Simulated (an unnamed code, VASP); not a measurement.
## P: VASP beside the unnamed code

Contents of INCAR:

```
SYSTEM = P
PREC     = Accurate       ! precision mode
ENCUT    = 500            ! plane-wave cutoff, eV
EDIFF    = 1E-6           ! SCF threshold, eV
ISMEAR   = -1             ! smearing method
SIGMA    = 0.1            ! smearing width, eV
LREAL    = .FALSE.        ! projectors in reciprocal space
LASPH    = .TRUE.         ! aspherical terms in the spheres
NELM     = 120            ! most SCF steps
ALGO     = Normal         ! electronic algorithm
ISIF     = 2              ! what is computed and relaxed
LWAVE    = .FALSE.        ! write WAVECAR
LCHARG   = .FALSE.        ! write CHGCAR
GGA      = PS             ! functional
NBANDS   = 12             ! bands
GGA_COMPAT= .FALSE.
```

File KPOINTS:

```
regular mesh
0
G
  14 14 11
  0 0 0
```

POSCAR

```
P
1.0
   -2.4881029226      2.8419816455      1.2999175277
    2.8419816455     -2.4881029226      1.2999175277
    2.3919036376      2.3919036376     -0.6517879985
P
2
Direct
    0.9752700720      0.0247299280      1.0000000000
    0.7747299280      0.2252700720      0.5000000000
```

Input for the unnamed code:

```yaml
crystal:
  lattice:
    - [-2.4881029226, 2.8419816455, 1.2999175277]
    - [2.8419816455, -2.4881029226, 1.2999175277]
    - [2.3919036376, 2.3919036376, -0.6517879985]
  atoms:
    - { symbol: P, position: [0.975270072, 0.024729928, 1.0] }
    - { symbol: P, position: [0.774729928, 0.225270072, 0.5] }
hamiltonian:
  xc: pbesol
  pseudopotentials:
    kind: paw
    paw:
      P: "pseudopotentials/P.paw"
basis:
  ecutwfc: 420
  fft_grid_basis: typed
kpoints:
  mp_grid: { grid: [14, 14, 11], shift: [0, 0, 0] }
magnetization:
  spin_polarized: false
scf:
  occupations: { method: fermi_dirac, width: 0.1 }
  lower_state_search: "off"
output:
  stress: true
  write_density: true
  write_potential: true
  elf: true
  volumetric_format: npy
```

Alike in both runs: task single point; functional PBEsol; k mesh 14 × 14 × 11; occupations fermi-dirac, width 0.1 eV; no spin polarisation.

|  | VASP | unnamed code |
| --- | --- | --- |
| version | VASP 6.6.1 | unnamed code |
| potentials or method | VASP PAW PBE potentials, release 64 (P) | plane waves (420 eV) with PAW, scalar-relativistic |
| plane-wave cutoff (eV) | 500 | 420 |
| valence electrons in the cell | 10 | 10 |

VASP gave:

- pressure (GPa): -6.5
- traceless stress, the component that is largest in VASP (GPa): -0.99

What did the unnamed code give for the same quantities?

Pressure (GPa): -6.5; traceless stress, the component that is largest in VASP (GPa): -0.96.

VASP's potentials were made for PBE, not for PBEsol, and the unnamed code warns of the same on its side. The functional is the same, so the differences come from potentials, cutoffs and numerics.

Run times:

- unnamed code: 9.8 s of wall time on 2 threads of an Arm Neoverse V1.

Each run was timed once on a shared host, so it is rough. A time includes anything else that the run computed. The unnamed code was a development build. These times show the scale of the cost.
